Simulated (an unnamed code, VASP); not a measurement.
AgCl in VASP and in the unnamed code

File INCAR:

```
SYSTEM = AgCl
  PREC = Accurate
  ENCUT = 520
  EDIFF = 1E-8
  ISMEAR = -1
  SIGMA = 0.01
  LREAL = .False.
  LASPH = .True.
  NELM = 80
  ALGO = Normal
  ISIF = 2
  LWAVE = .False.
  LCHARG = .False.
  GGA = PS
  LEFG = .True.
  NBANDS = 16
```

The input KPOINTS:

```
Automatic mesh
0
Gamma
  9 9 9
  0 0 0
```

The input POSCAR:

```
AgCl
1.0
    3.4224880547      0.0000000000      0.0000000000
    0.0000000000      3.4224880547      0.0000000000
    0.0000000000      0.0000000000      3.4224880547
Ag Cl
1 1
Direct
    0.0000000000      0.0000000000      0.0000000000
    0.5000000000      0.5000000000      0.5000000000
```

Input for the unnamed code:

```yaml
crystal:
  lattice:
    - [3.4224880547, 0.0, 0.0]
    - [0.0, 3.4224880547, 0.0]
    - [0.0, 0.0, 3.4224880547]
  atoms:
    - { symbol: Ag, position: [0.0, 0.0, 0.0] }
    - { symbol: Cl, position: [0.5, 0.5, 0.5] }
kpoints:
  mp_grid: { grid: [9, 9, 9] }
scf:
  occupations: { method: fermi_dirac, width: 0.01 }
hamiltonian:
  xc: pbesol
  pseudopotentials: { kind: all_electron, datasets: crystal }
output:
  forces: true
  stress: true
  eigenvalues: true
  efg: { contact_densities: true }
```

Change from the starting cell: volume scaled by 0.99, crystal datasets.

Alike in both runs: task electric field gradients; functional PBEsol; k mesh 9 × 9 × 9; occupations fermi-dirac, width 0.01 eV; no spin polarisation.

|  | VASP | unnamed code |
| --- | --- | --- |
| version | VASP 6.6.1 | unnamed code |
| potentials or method | VASP PAW PBE potentials, release 64 (Ag, Cl), cutoff 520 eV | all-electron PAW with datasets made for the crystal, scalar-relativistic |

The unnamed code gave:

- gap on the k mesh at the Fermi level (eV): 0.45
- pressure (GPa): -4.2

**Question.** Which values does VASP return?

**Answer.** gap on the k mesh at the Fermi level (eV): 0.44; pressure (GPa): -4.3.

VASP's potentials were made for PBE, not for PBEsol. The unnamed code ran all-electron here, and VASP with PAW potentials.

Cost of the runs:

- unnamed code: 4 s of wall time on 1 thread of an Arm Neoverse V2, started by `dft run input.yaml --threads 1 --pin off --max-ram 3072MiB --backend cpu --events-out ev --progress --plain --runs-dir out`.

Each run was timed once on a host shared with other jobs, which can slow it. A run may also have computed things that aren't shown. The unnamed code was a development build. These times show the scale of the cost.
